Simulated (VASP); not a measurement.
A run of VASP 6.6.1 is set up as follows.

File POSCAR:

```
Mg2SO
1.0
    3.4367443755      0.0000000000      0.0000000000
   -1.7183721878      2.9763079355      0.0000000000
    0.0000000000      0.0000000000      5.9229709337
O S Mg
1 1 2
Direct
    0.6666666667      0.3333333333     -0.0001914278
    0.3333333333      0.6666666667      0.4870672572
    0.6666666667      0.3333333333      0.6752839056
    0.3333333333      0.6666666667      0.0878402650
```

INCAR.step1

```
PREC = Accurate
ENCUT = 520
ISMEAR = 0
SIGMA = 0.01
LREAL = F
LASPH = T
NELM = 100
NBANDS = 16
GGA = PE
ALGO = Normal
EDIFF = 1E-4
LWAVE = T
LCHARG = F
```

File INCAR.step2:

```
PREC = Accurate
ENCUT = 520
EDIFF = 1E-6
ISMEAR = 0
SIGMA = 0.01
LREAL = F
LASPH = T
NELM = 100
ALGO = Normal
ISIF = 2
LWAVE = F
LCHARG = T
METAGGA = R2SCAN
LMIXTAU = T
LELF = T
LVHAR = T
NBANDS = 16
ISTART = 1
```

The input KPOINTS:

```
regular mesh
0
Gamma
  12 12 4
```

Potentials or basis: VASP PAW PBE potentials, release 64 (O, S, Mg).

Launch:

```console
$ cat potpaw_PBE.64/O/POTCAR potpaw_PBE.64/S/POTCAR potpaw_PBE.64/Mg/POTCAR > POTCAR
$ cp INCAR.step1 INCAR
$ mpirun -np 1 vasp_std > vasp.out
$ cp INCAR.step2 INCAR
$ mpirun -np 1 vasp_std > vasp.out
```

(1) Estimate the band gap on the k mesh.

(2) What does it give for the pressure?

(3) Predict the largest force.

## Answers

(1) 1.68 eV, direct.

(2) 9.5 GPa.

(3) 0.013 eV/Å.

Caveat: the cell differs from its parent crystal (biaxial xy strain -5.2%); the PAW data sets were made with another functional, which shifts forces and pressure a little.

Run time: the r2SCAN single point behind this (4 atoms in its input) took 3 min (wall time) on one MPI rank of AMD EPYC 9R45 (Zen 5). The host was shared with other jobs.
